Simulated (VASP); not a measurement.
Write the native input for VASP 6.6.1 that does the following.

```
Task                               : single point
Functional                         : HSE06
Potentials or basis                : VASP PAW PBE potentials, release 64 (In_d, As)
Cutoff                             : 400 eV
k mesh                             : 6 × 6 × 2
Occupations                        : fermi-dirac, width 0.02 eV
Spin                               : no spin polarisation
Dipole correction                  : no
Grid for exact exchange (PRECFOCK) : Normal
Further INCAR settings             : ALGO = Normal; EDIFF = 1e-06; NBANDS = 26
Share of exact exchange            : 0.25
Screening parameter                : 0.2079 1/Å
```

InAs:

```
CELL_PARAMETERS angstrom
4.60763 0.00000 0.00000
-2.30382 3.99033 0.00000
0.00000 0.00000 5.99624
ATOMIC_POSITIONS crystal
In 0.33333 0.66667 0.25000
In 0.66667 0.33333 0.75000
As 0.66667 0.33333 0.25000
As 0.33333 0.66667 0.75000
```

These files were run (other wordings do the same):

POSCAR

```
InAs
1.0
    4.6076318978      0.0000000000      0.0000000000
   -2.3038159489      3.9903262748      0.0000000000
    0.0000000000      0.0000000000      5.9962437785
In As
2 2
Direct
    0.3333333333      0.6666666667      0.2500000000
    0.6666666667      0.3333333333      0.7500000000
    0.6666666667      0.3333333333      0.2500000000
    0.3333333333      0.6666666667      0.7500000000
```

INCAR.step1

```
ALGO = Normal
EDIFF = 1E-5
ENCUT = 400
GGA = PE
GGA_COMPAT = False
ISIF = 2
ISMEAR = -1
LASPH = True
LCHARG = False
LREAL = False
LWAVE = True
NBANDS = 26
NELM = 120
PREC = Accurate
SIGMA = 0.02
```

INCAR.step2

```
ALGO = Normal
EDIFF = 1E-6
ENCUT = 400
GGA = PE
GGA_COMPAT = False
HFSCREEN = 0.2079
ISIF = 2
ISMEAR = -1
ISTART = 1
LASPH = True
LCHARG = False
LHFCALC = True
LREAL = False
LWAVE = False
NBANDS = 26
NELM = 120
PREC = Accurate
PRECFOCK = Normal
SIGMA = 0.02
```

KPOINTS

```
k-points
0
Gamma
  6 6 2
```

Potentials or basis: VASP PAW PBE potentials, release 64 (In_d, As).

Command:

```console
$ cat potpaw_PBE.64/In_d/POTCAR potpaw_PBE.64/As/POTCAR > POTCAR
$ cp INCAR.step1 INCAR
$ mpirun -np 1 vasp_std > vasp.out
$ cp INCAR.step2 INCAR
$ mpirun -np 1 vasp_std > vasp.out
```

It gave:

```yaml
Pressure: -0.1 GPa
Band_gap_on_the_k_mesh: zero (bands 18 and 19 overlap by 0.35 eV)
```

Caveat: the k points lie up to 0.52 Å⁻¹ apart; the PAW data sets were made with another functional, which shifts forces and pressure a little; spin-orbit coupling is left out, which moves the levels of the heavy elements.

Wall time 59 min on 1 thread of Intel Xeon 8259CL (shared host), peak memory 0.33 GiB.
